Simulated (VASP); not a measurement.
Wanted: the native input for a VASP 6.6.1 run.

* Task: single point
* Functional: PBEsol
* Potentials or basis: VASP PAW PBE potentials, release 64 (Fe)
* Cutoff: 520 eV
* k mesh: 24 × 24 × 12
* Occupations: gaussian, width 0.15 eV
* Spin: no spin polarisation
* Dipole correction: no
* Further INCAR settings: ALGO = Normal; EDIFF = 1e-06; NBANDS = 15

The structure of Fe lies in POSCAR:

```
Fe
1.0
    2.4341575853      0.0000000000      0.0000000000
   -1.2170787927      2.1080423057      0.0000000000
    0.0000000000      0.0000000000      3.9956118488
Fe
2
Direct
    0.3333333333      0.6666666667      0.2500000000
    0.6666666667      0.3333333333      0.7500000000
```

This isn't the form of Fe at room conditions, which is bcc.

This cell differs from its parent crystal: strain +0.0400 x Voigt [0, 0, 1, 0, 0, 0].

The input as run:

INCAR

```
PREC     = Accurate       # precision mode
ENCUT    = 520            # plane-wave cutoff, eV
EDIFF    = 1E-6           # SCF threshold, eV
ISMEAR   = 0              # smearing method
SIGMA    = 0.15           # smearing width, eV
LREAL    = False          # projectors in reciprocal space
LASPH    = True           # aspherical terms in the spheres
NELM     = 60             # most SCF steps
ALGO     = Normal         # electronic algorithm
ISIF     = 2              # what is computed and relaxed
LWAVE    = False          # write WAVECAR
LCHARG   = False          # write CHGCAR
GGA      = PS             # functional
NBANDS   = 15             # bands
```

KPOINTS

```
Automatic mesh
0
Gamma
  24 24 12
```

Potentials or basis: VASP PAW PBE potentials, release 64 (Fe).

Launch:

```sh
$ cat potpaw_PBE.64/Fe/POTCAR > POTCAR
$ mpirun -np 1 vasp_std > vasp.out
```

It gave:

```json
{
  "Pressure": "-12.9 GPa",
  "Band gap on the k mesh": "zero (bands 8 and 9 overlap by 1.82 eV)"
}
```

Caveat: the cell differs from its parent crystal (strain +0.0400 x Voigt [0, 0, 1, 0, 0, 0]); the cell stands under tension; the PAW data sets were made with another functional, which shifts forces and pressure a little; the run has no spin polarisation.

Wall time 62 s on 1 thread of Intel(R) Xeon(R) Platinum 8488C (Sapphire Rapids), on a shared host, peak memory 0.22 GiB.
